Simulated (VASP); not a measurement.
# SiO2 (P1) in VASP: further runs

Runs on SiO2. Level: PBE+D3(BJ). Tasks: single point.

All numbers are computed with VASP 6.6.1; they aren't measurements. Logs are shortened: lines on timing, memory, paths and dates and some standing lists are left out, and cuts for length are marked.

### Step 1. The cell of the first run

The typed cell holds 18 atoms: a = 5.327 Å, b = 8.630 Å, c = 8.895 Å, α = 119.02°, β = 107.42°, γ = 90.00°.

### Step 2. Single point, PBE+D3(BJ)

INCAR

```
PREC = Accurate ; ENCUT = 520
EDIFF = 1E-6 ; ISMEAR = -1
SIGMA = 0.2241 ; LREAL = Auto
LASPH = True ; NELM = 120
ALGO = Normal ; ISIF = 2
LWAVE = False ; LCHARG = True
GGA = PE ; IVDW = 12
LELF = True ; LVHAR = True
NBANDS = 63 ; GGA_COMPAT = False
ISYM = -1
```

KPOINTS

```
explicit points
4
Reciprocal
  0.25000000   0.25000000   0.25000000 2
  0.25000000   0.25000000   0.75000000 2
  0.25000000   0.75000000   0.25000000 2
  0.25000000   0.75000000   0.75000000 2
```

POSCAR

```
SiO2
1.0
    0.0000000000      0.0000000000      5.3265653958
    0.0000000000     -8.6298617652      0.0000000000
    7.3085432174      4.3149308826     -2.6632826979
Si O
6 12
Direct
    0.7443239245     -0.0109420300      0.9876623542
    0.4125067830      0.6626293196      0.3128336157
    0.0911033305      0.3274905414      0.6759037818
    0.2526845499      0.0106030451     -0.0018635725
    0.9295242132      0.6864287234      0.3349154445
    0.5936415556      0.3413249870      0.6866231547
    0.6310381184      0.7043507913      0.2298287018
    0.2533527580      0.3621579807      0.5704745633
    0.9243679395     -0.0138470762      0.8549855716
    0.5397057410      0.1338782994      0.0704776567
    0.2174183293      0.8043685468      0.4278625585
    0.9747880407      0.4656889970      0.8305675727
    0.0259819729      0.5141983347      0.2331966781
    0.7532420715      0.2125104992      0.5550444021
    0.4771290973      0.8661938021      0.9303309562
    0.0463228780      0.9649823872      0.0765978914
    0.7087445628      0.6407420893      0.4468084682
    0.4061568458      0.3139949098      0.7807150933
```

Potentials or basis: VASP PAW PBE potentials, release 64 (Si, O).

Started as:

```sh
$ cat potpaw_PBE.64/Si/POTCAR potpaw_PBE.64/O/POTCAR > POTCAR
$ mpirun -np 1 vasp_std > vasp.out
```

OUTCAR:

```text
PREC = Accurate
   ENCUT = 520
   EDIFF = 1E-6
   ISMEAR = -1
   LREAL = Auto
   LASPH = True
   NELM = 120
   ISIF = 2
   GGA = PE
   IVDW = 12
   ISYM = -1
 IVDW          = 12

 ion  position               nearest neighbor table
   1  0.744  0.989  0.988-  15 1.57  16 1.63  10 1.70   9 1.72   4 2.65   4 2.68
   2  0.413  0.663  0.313-   7 1.67  17 1.74  11 1.75  13 2.15   5 2.64   5 2.70
   3  0.091  0.327  0.676-   8 1.57  12 1.62  18 1.69  14 1.78   6 2.65   6 2.68
   4  0.253  0.011  0.998-  16 1.61  10 1.62  15 1.75   9 1.77   1 2.65   1 2.68
   5  0.930  0.686  0.335-  13 1.51  11 1.58   7 1.64  17 1.90   2 2.64   2 2.70
   6  0.594  0.341  0.687-  18 1.56  14 1.63   8 1.86  12 2.01   3 2.65   3 2.68
   7  0.631  0.704  0.230-   5 1.64   2 1.67
   8  0.253  0.362  0.570-   3 1.57   6 1.86
   9  0.924  0.986  0.855-   1 1.72   4 1.77
  10  0.540  0.134  0.070-   4 1.62   1 1.70
  11  0.217  0.804  0.428-   5 1.58   2 1.75
  12  0.975  0.466  0.831-   3 1.62   6 2.01
  13  0.026  0.514  0.233-   5 1.51   2 2.15
  14  0.753  0.213  0.555-   6 1.63   3 1.78
  15  0.477  0.866  0.930-   1 1.57   4 1.75
  16  0.046  0.965  0.077-   4 1.61   1 1.63
  17  0.709  0.641  0.447-   2 1.74   5 1.90
  18  0.406  0.314  0.781-   6 1.56   3 1.69

IMPORTANT INFORMATION: All symmetrisations will be switched off!
NOSYMM: (Re-)initialisation of all symmetry stuff for point group C_1.

----------------------------------------------------------------------------------------

                                     Primitive cell

  volume of cell :     335.9556

  direct lattice vectors                    reciprocal lattice vectors
     0.000000000  0.000000000  5.326565396     0.068413087  0.000000000  0.187738238
     0.000000000 -8.629861765  0.000000000     0.068413087 -0.115876711  0.000000000
     7.308543217  4.314930883 -2.663282698     0.136826173  0.000000000  0.000000000

  length of vectors
     5.326565396  8.629861765  8.895308157     0.199814905  0.134565087  0.136826173

  position of ions in fractional coordinates (direct lattice)
     0.744323925  0.989057970  0.987662354
     0.412506783  0.662629320  0.312833616
     0.091103330  0.327490541  0.675903782
     0.252684550  0.010603045  0.998136428
     0.929524213  0.686428723  0.334915444
     0.593641556  0.341324987  0.686623155
[... 10 lines left out ...]
     0.708744563  0.640742089  0.446808468
     0.406156846  0.313994910  0.780715093

  ion indices of the primitive-cell ions
   primitive index   ion index
                 1           1
                 2           2
                 3           3
                 4           4
                 5           5
                 6           6
[... 10 lines left out ...]
                17          17
                18          18

----------------------------------------------------------------------------------------

 KPOINTS: explicit points

Read explicit list of k-points.

 Found      4 k-points:

 Following reciprocal coordinates:
            Coordinates               Weight
  0.250000  0.250000  0.250000      0.250000
  0.250000  0.250000  0.750000      0.250000
  0.250000  0.750000  0.250000      0.250000
  0.250000  0.750000  0.750000      0.250000
   k-points           NKPTS =      4   k-points in BZ     NKDIM =      4   number of bands    NBANDS=     63
   number of dos      NEDOS =    301   number of ions     NIONS =     18
   total plane-waves  NPLWV = 179200
   dimension x,y,z NGX =    40 NGY =   64 NGZ =   70
   dimension x,y,z NGXF=    80 NGYF=  128 NGZF=  140
   ions per type =               6  12
   NGX,Y,Z   is equivalent  to a cutoff of  12.48, 12.33, 13.08 a.u.
   NGXF,Y,Z  is equivalent  to a cutoff of  24.97, 24.66, 26.16 a.u.
 SYSTEM =  unknown system
   PREC   = accura    normal or accurate (medium, high low for compatibility)
   ISTART =      0    job   : 0-new  1-cont  2-samecut
   ICHARG =      2    charge: 1-file 2-atom 10-const
   ISPIN  =      1    spin polarized calculation?
   LNONCOLLINEAR =      F non collinear calculations
   LSORBIT =      F    spin-orbit coupling
   LASPH  =      T    aspherical Exc in radial PAW
   ENCUT  =  520.0 eV  38.22 Ry    6.18 a.u.   9.90 16.05 16.54*2*pi/ulx,y,z
   NELM   =    120;   NELMIN=  2; NELMDL= -5     # of ELM steps
   EDIFF  = 0.1E-05   stopping-criterion for ELM
   LREAL  =      T    real-space projection
   EDIFFG = 0.1E-04   stopping-criterion for IOM
   NSW    =      0    number of steps for IOM
   IBRION =     -1    ionic relax: 0-MD 1-quasi-New 2-CG
   NFREE  =      0    steps in history (QN), initial steepest desc. (CG)
   ISIF   =      2    stress and relaxation
   ISYM   =     -1    0-nonsym 1-usesym 2-fastsym
   POTIM  = 0.5000    time-step for ionic-motion
   TEBEG  =    0.0;   TEEND  =   0.0 temperature during run
   PSTRESS=    0.0 pullay stress
   NELECT =      96.0000    total number of electrons
   NUPDOWN=      -1.0000    fix difference up-down
   EMIN   =  10.00;   EMAX   =-10.00  energy-range for DOS
   EFERMI =   0.00;   METHOD = LEGACY
   ISMEAR =    -1;   SIGMA  =   0.22  broadening in eV -4-tet -1-fermi 0-gaus
   EFERMI_NEDOS =   21; number of points for ismear=-14 and -15
   IALGO  =     38    algorithm
   IMIX   =      4    mixing-type and parameters
     AMIX     =   0.40;   BMIX     =  1.00
     AMIX_MAG =   1.60;   BMIX_MAG =  1.00
  volume/ion in A,a.u.               =      18.66       125.95
  Fermi-wavevector in a.u.,A,eV,Ry     =   1.078296  2.037684 15.819792  1.162722
  Thomas-Fermi vector in A             =   2.214231
   LORBIT       =      0    0 simple, 1 ext, 2 COOP (PROOUT), +10 PAW based schemes
   GGA     = PE    functional components
   LHFCALC =     F    Hartree Fock is set to
   AEXX    =    0.0000 exact exchange contribution
   IVDW    =    12    specifies the selected vdW correction
   LEPSILON=     F    determine dielectric tensor
   LRPA    =     F    only Hartree local field effects (RPA)
 non-spin polarized calculation
  energy-cutoff  :      520.00
  volume of cell :      335.96
 maximum number of plane-waves:      9053
 NGX is ok and might be reduce to    40
   NGX = 19   NGY = 33   NGZ = 33

 number of electron      96.0000005 magnetization

 Free energy of the ion-electron system (eV)
  ---------------------------------------------------
  ext. energy  EPLUGINS =         0.00000000
  ---------------------------------------------------
  free energy    TOTEN  =      -122.40089488 eV

  energy without entropy =     -122.33321332  energy(sigma->0) =     -122.36705410

 E-fermi :   0.8019     XC(G=0):  -7.3533

 val. band max:       -0.3020723259   @ k =   0.2500   0.7500   0.7500
 cond. band min:       1.7610114176   @ k =   0.2500   0.2500   0.7500
 fundamental gap:      2.0630837435
 Fermi energy:         0.8019064269

 k-point     1 :       0.2500    0.2500    0.2500
  band No.  band energies     occupation
      1     -21.3794      2.00000
      2     -21.0048      2.00000
      3     -20.7580      2.00000
      4     -20.6369      2.00000
      5     -19.9326      2.00000
      6     -19.9128      2.00000
[... 52 lines left out ...]
     59       6.8328      0.00000
     60       6.9721      0.00000

 k-point     2 :       0.2500    0.2500    0.7500
  band No.  band energies     occupation
      1     -21.3796      2.00000
      2     -21.0049      2.00000
      3     -20.7576      2.00000
      4     -20.6368      2.00000
      5     -19.9316      2.00000
      6     -19.9138      2.00000
[... 52 lines left out ...]
     59       6.7910      0.00000
     60       6.9488      0.00000

 k-point     3 :       0.2500    0.7500    0.2500
  band No.  band energies     occupation
      1     -21.3795      2.00000
      2     -21.0049      2.00000
      3     -20.7577      2.00000
      4     -20.6369      2.00000
      5     -19.9317      2.00000
      6     -19.9138      2.00000
[... 52 lines left out ...]
     59       6.9629      0.00000
     60       7.0698      0.00000

 k-point     4 :       0.2500    0.7500    0.7500
  band No.  band energies     occupation
      1     -21.3795      2.00000
      2     -21.0048      2.00000
      3     -20.7578      2.00000
      4     -20.6369      2.00000
      5     -19.9325      2.00000
      6     -19.9129      2.00000
[... 52 lines left out ...]
     59       6.9448      0.00000
     60       6.9730      0.00000
 [bands above 60 left out]

------------------------ aborting loop because EDIFF is reached ----------------------------------------

 Edisp (eV)   -1.57305

 E8    (eV) :    -0.5059

  FORCE on cell =-STRESS in cart. coord.  units (eV):
  Direction    XX          YY          ZZ          XY          YZ          ZX
  --------------------------------------------------------------------------------------
  -------------------------------------------------------------------------------------
  Total      26.93968    29.14129   -53.11970     3.44488     0.51861    -7.00900
  in kB     128.47572   138.97526  -253.32865    16.42870     2.47327   -33.42602
  external pressure =        4.71 kB  Pullay stress =        0.00 kB

 VOLUME and BASIS-vectors are now :
 -----------------------------------------------------------------------------
  energy-cutoff  :      520.00
  volume of cell :      335.96
      direct lattice vectors                 reciprocal lattice vectors
     0.000000000  0.000000000  5.326565396     0.068413087  0.000000000  0.187738238
     0.000000000 -8.629861765  0.000000000     0.068413087 -0.115876711  0.000000000
     7.308543217  4.314930883 -2.663282698     0.136826173  0.000000000  0.000000000

 POSITION                                       TOTAL-FORCE (eV/Angst)
 -----------------------------------------------------------------------------------
      7.21837     -4.27374      1.33427        -0.831217     -1.930446      1.797067
      2.28636     -4.36854      1.36408         2.726417      1.700560      0.214915
      4.93987      0.09028     -1.31485         0.773931     -0.079729     -1.573606
      7.29492      4.21539     -1.31238        -2.820841      1.149123      0.192119
      2.44774     -4.47865      4.05920         2.068756      1.090128     -6.434372
      5.01822      0.01714      1.33340        -0.721698     -1.683021      1.387300
[... 10 lines left out ...]
      3.26552     -3.60157      2.58520         0.540141      0.332164     -0.725359
      5.70589      0.65900      0.08416         5.343895      5.529139     -0.868966
 -----------------------------------------------------------------------------------
    total drift:                               -0.002851     -0.010045     -0.002445

  FREE ENERGIE OF THE ION-ELECTRON SYSTEM (eV)
  ---------------------------------------------------
  free  energy   TOTEN  =      -123.9739495053 eV

  energy  without entropy=     -123.9062679463  energy(sigma->0) =     -123.94010873
```

It took 78 s on 1 thread of Intel Xeon 6975P-C (Granite Rapids), shared host; peak memory 0.4 GiB.

Results:

```
Free energy                : -123.9739 eV
Pressure                   : 0.5 GPa
Largest force              : 9.321 eV/Å
Band gap on the k mesh     : 2.06 eV
Dispersion energy per atom : -0.087 eV
```

Forces in eV/Å, atoms in the order of the input:
```
Si  -0.831 -1.930  1.797
Si   2.726  1.701  0.215
Si   0.774 -0.080 -1.574
Si  -2.821  1.149  0.192
Si   2.069  1.090 -6.434
Si  -0.722 -1.683  1.387
O   -3.259 -3.703 -1.579
O   -4.639 -4.030  2.746
O   -3.823 -4.276  0.463
O    3.861 -6.546  0.240
O    1.794 -3.287  3.087
O    0.848 -0.823 -2.844
O   -3.968  4.050  5.400
O   -1.581  1.037  1.182
O   -4.310  6.686 -2.497
O    7.997  4.783 -0.187
O    0.540  0.332 -0.725
O    5.344  5.529 -0.869
```

Caveat: the stress differs along the axes, from -25 to 14 GPa; the atoms stand as in a frame of molecular dynamics; a shifted mesh leaves out Γ, where band edges can lie; forces of over 1 eV/Å act on the atoms, so gaps and moduli don't describe the material at rest. A k mesh can miss the band edges.

### Step 3. Single point, PBE+D3(BJ)

INCAR

```
SYSTEM = SiO2
PREC     = Accurate       ! precision mode
ENCUT    = 520            ! plane-wave cutoff, eV
EDIFF    = 1E-6           ! SCF threshold, eV
ISMEAR   = -1             ! smearing method
SIGMA    = 0.2241         ! smearing width, eV
LREAL    = Auto         
LASPH    = .True.         ! aspherical terms in the spheres
NELM     = 120            ! most SCF steps
ALGO     = Normal         ! electronic algorithm
ISIF     = 2              ! what is computed and relaxed
LWAVE    = .False.        ! write WAVECAR
LCHARG   = .False.        ! write CHGCAR
GGA      = PE             ! functional
IVDW     = 12             ! dispersion correction
NBANDS   = 63             ! bands
GGA_COMPAT= .False.      
ISYM     = -1
```

KPOINTS is that of step 2.

POSCAR

```
SiO2
1.0
    0.0000000000      0.0000000000      5.3265653958
    0.0000000000     -8.6298617652      0.0000000000
    7.3085432174      4.3149308826     -2.6632826979
Si O
6 12
Direct
    0.7486596404     -0.0129509439      0.9706647124
    0.3882679151      0.6546437081      0.3104106978
    0.1107005375      0.3269464574      0.6903032314
    0.2463963038     -0.0147006430     -0.0344822480
    0.8858883594      0.6774837735      0.3396377262
    0.6005427353      0.3623193492      0.7081682144
    0.5806652175      0.7332596979      0.1962612736
    0.3103783432      0.3720290150      0.5603932108
    0.9218155475     -0.0290290317      0.8121788191
    0.5302535073      0.1750001393      0.0354524824
    0.2387705086      0.8305936652      0.4051067240
    0.9288245987      0.4448641775      0.8863167128
    0.0892593623      0.4987977286      0.2344831178
    0.7725186694      0.2343983114      0.5292705926
    0.4506998762      0.8186004731      0.9384405067
    0.0718226071      0.9887306066      0.1409977296
    0.7198159751      0.6484166154      0.4657571145
    0.4194844549      0.2953247667      0.8221960001
```

Potentials or basis: VASP PAW PBE potentials, release 64 (Si, O).

Started as:

```sh
$ cat potpaw_PBE.64/Si/POTCAR potpaw_PBE.64/O/POTCAR > POTCAR
$ mpirun -np 1 vasp_std > vasp.out
```

Run time: 78 s. Hardware: 1 thread of Intel Xeon 6975P-C (Granite Rapids), shared host; peak memory 0.39 GiB.

Results (log left out):

- Free energy: -123.0132 eV
- Pressure: -22.4 GPa
- Largest force: 6.089 eV/Å
- Band gap on the k mesh: 2.87 eV (least direct gap 2.90 eV)
- Dispersion energy per atom: -0.090 eV

Forces on the atoms (eV/Å):
```
Si   2.288  0.206  0.078
Si   0.171 -1.508 -0.515
Si   0.103 -0.176 -1.132
Si   2.092  0.471 -0.339
Si  -2.070 -1.008  2.305
Si  -0.037  2.244  1.920
O    3.303  5.096  0.439
O    3.333  1.515 -0.976
O    3.068  1.435 -0.184
O   -1.798  5.339 -0.008
O    0.147  1.495 -2.263
O   -4.221 -0.994  0.137
O    1.619 -1.882  0.140
O    3.591 -0.220  0.812
O   -0.465 -4.378  0.851
O   -4.786 -3.002 -0.360
O   -2.942 -1.597 -0.178
O   -3.397 -3.036 -0.726
```

Stress tensor (GPa, compression positive):
```
-16.00  -4.48  -0.90
 -4.48 -14.47   1.23
 -0.90   1.23 -36.78
```

Levels at points of the mesh, in eV from the valence-band top:
```
           k point  band 45  band 46  band 47  band 48  band 49  band 50  band 51  band 52
(0.25, 0.25, 0.25)    -0.28    -0.21    -0.14     0.00     3.17     3.40     3.59     4.79
```

Caveat: the stress differs along the axes, from -37 to -14 GPa; the atoms stand as in a frame of molecular dynamics; a shifted mesh leaves out Γ, where band edges can lie; forces of over 1 eV/Å act on the atoms, so gaps and moduli don't describe the material at rest. A k mesh can miss the band edges.

### Step 4. Single point, PBE+D3(BJ)

INCAR

```
  PREC = Accurate
  ENCUT = 520
  EDIFF = 1E-6
  ISMEAR = -1
  SIGMA = 0.2241
  LREAL = Auto
  LASPH = True
  NELM = 120
  ALGO = Normal
  ISIF = 2
  LWAVE = False
  LCHARG = False
  GGA = PE
  IVDW = 12
  NBANDS = 63
  GGA_COMPAT = False
  ISYM = -1
```

KPOINTS is that of step 3.

POSCAR

```
SiO2
1.0
    0.0000000000      0.0000000000      5.3265653958
    0.0000000000     -8.6298617652      0.0000000000
    7.3085432174      4.3149308826     -2.6632826979
Si O
6 12
Direct
    0.7569376955     -0.0014044362      0.9840593106
    0.3568051025      0.6836125559      0.3084083836
    0.1322572275      0.3263678372      0.6858842933
    0.2399035884     -0.0284942496     -0.0342497804
    0.8845952073      0.6624598024      0.3171203797
    0.6197442125      0.3551968578      0.7284818385
    0.5683519422      0.7006290258      0.2131796931
    0.3524420404      0.3988397933      0.6227692530
    0.9480188590     -0.0304483594      0.8358186876
    0.5081382182      0.0927928190     -0.0316461151
    0.1628025681      0.8376526198      0.3963681836
    0.8538136840      0.4442124129      0.8951326968
    0.1361959550      0.5117446852      0.2556036059
    0.8576169107      0.2635594122      0.5526786775
    0.4579567880      0.8370729849      0.9219974213
    0.0505950414      1.0199693856      0.1042152967
    0.7497957225      0.6397345076      0.4537760675
    0.3713997172      0.2882104967      0.7981795861
```

Started as:

```sh
$ cat potpaw_PBE.64/Si/POTCAR potpaw_PBE.64/O/POTCAR > POTCAR
$ mpirun -np 1 vasp_std > vasp.out
```

Wall time 71 s (1 thread of Intel Xeon 6975P-C (Granite Rapids), shared host); peak memory 0.39 GiB.

It converged, with:

| Property | Result |
| --- | --- |
| Free energy | -124.2781 eV |
| Pressure | -0.8 GPa |
| Largest force | 7.259 eV/Å |
| Band gap on the k mesh | 2.27 eV (least direct gap 2.28 eV) |
| Dispersion energy per atom | -0.090 eV |

Forces on the atoms (eV/Å):
```
Si  -4.433  1.132 -0.435
Si   1.576  1.906  1.216
Si   1.164 -2.361  2.466
Si  -0.917 -1.462  1.089
Si   1.839  0.947 -0.338
Si  -4.041  0.677 -3.548
O   -1.151 -0.855  0.687
O   -2.555 -3.142  0.244
O   -3.245 -0.869 -1.531
O    2.396 -6.521 -2.106
O   -1.242  1.007 -0.074
O    4.450 -0.735  4.920
O   -0.045 -1.728 -1.369
O   -2.537  0.370 -6.593
O    0.207  5.087  0.744
O    6.274  2.691  2.280
O   -1.014 -0.868 -0.070
O    3.275  4.724  2.418
```

Stress tensor (GPa, compression positive):
```
  8.78   3.99   8.64
  3.99   6.96   1.92
  8.64   1.92 -18.19
```

Levels at points of the mesh, in eV from the valence-band top:
```csv
k point,band 45,band 46,band 47,band 48,band 49,band 50,band 51,band 52
"(0.25, 0.25, 0.25)",-1.00,-0.71,-0.53,0.00,2.45,2.94,3.27,4.15
```

Caveat: the stress differs along the axes, from -18 to 9 GPa; the atoms stand as in a frame of molecular dynamics; a shifted mesh leaves out Γ, where band edges can lie; forces of over 1 eV/Å act on the atoms, so gaps and moduli don't describe the material at rest.

### Step 5. The runs side by side

```csv
cell,gap on the mesh (eV),pressure (GPa),largest force (eV/Å)
"as given, atomic positions A",2.06,0.5,9.32
"as given, atomic positions B",2.87,-22.4,6.09
"as given, atomic positions C",2.27,-0.8,7.26
```

Alike in all rows: task single point; level PBE+D3(BJ); potentials or basis VASP PAW PBE potentials, release 64 (Si, O); no spin polarisation; k mesh 2 × 2 × 2, shifted; cutoff (eV) 520; smearing fermi-dirac 0.2241 eV.

Caveats: the atoms stand as in a frame of molecular dynamics; a shifted mesh leaves out Γ, where band edges can lie; forces of over 1 eV/Å act on the atoms, so gaps and moduli don't describe the material at rest; the stress differs along the axes, from -25 to 14 GPa (at least some runs); the stress differs along the axes, from -37 to -14 GPa (at least some runs); the stress differs along the axes, from -18 to 9 GPa (at least some runs).

Total energies depend on the potentials used, so only differences within one code and one set of settings carry meaning.
